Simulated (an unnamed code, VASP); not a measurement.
**ZrO2 in VASP and in the unnamed code**

```
CELL_PARAMETERS angstrom
5.32381 0.00000 0.00000
0.00000 5.09790 0.00000
0.00000 0.00000 5.12785
ATOMIC_POSITIONS crystal
Zr 0.96937 0.73423 0.75013
Zr 0.03063 0.26577 0.25013
Zr 0.46937 0.26577 0.75013
Zr 0.53063 0.73423 0.25013
O 0.63548 0.93491 0.89533
O 0.36452 0.06509 0.39533
O 0.13548 0.06509 0.89533
O 0.86452 0.93491 0.39533
O 0.77396 0.46536 0.99855
O 0.22604 0.53464 0.49855
O 0.27396 0.53464 0.99855
O 0.72604 0.46536 0.49855
```

Alike in both runs: functional PBE; k mesh 4 × 6 × 6; occupations gaussian, width 0.02 eV; no spin polarisation.

The unnamed code relaxed the structure, and its values are those at the end. VASP's run is a single point on that final structure, the one shown.

```csv
,VASP,unnamed code
version,VASP 6.6.1,unnamed code
potentials or method,"VASP PAW PBE potentials, release 64 (Zr_sv, O), cutoff 520 eV","scalar-relativistic, plane waves, PAW"
valence electrons in the cell,96,96
```

VASP gave:

```
gap on the k mesh at the Fermi level (eV) : 3.85
least direct gap on the mesh (eV)         : 3.99
pressure (GPa)                            : 0.3
rms of the force components (eV/Å)        : 0.008
```

Which values does the unnamed code return?

gap on the k mesh at the Fermi level (eV): 3.86; least direct gap on the mesh (eV): 3.99; pressure (GPa): 0.0; rms of the force components (eV/Å): 0.001.

Run times:

- unnamed code: 65 s of wall time on 8 threads (processor not recorded), started by `dft run input.yaml --threads 8 --pin off --max-ram 22528MiB --backend cpu --events-out ev --progress --plain --runs-dir out`.

Each run was timed once on a shared host, so it is rough. The unnamed code's time covers its whole relaxation, of 10 steps. The unnamed code was a development build. These times show the scale of the cost.
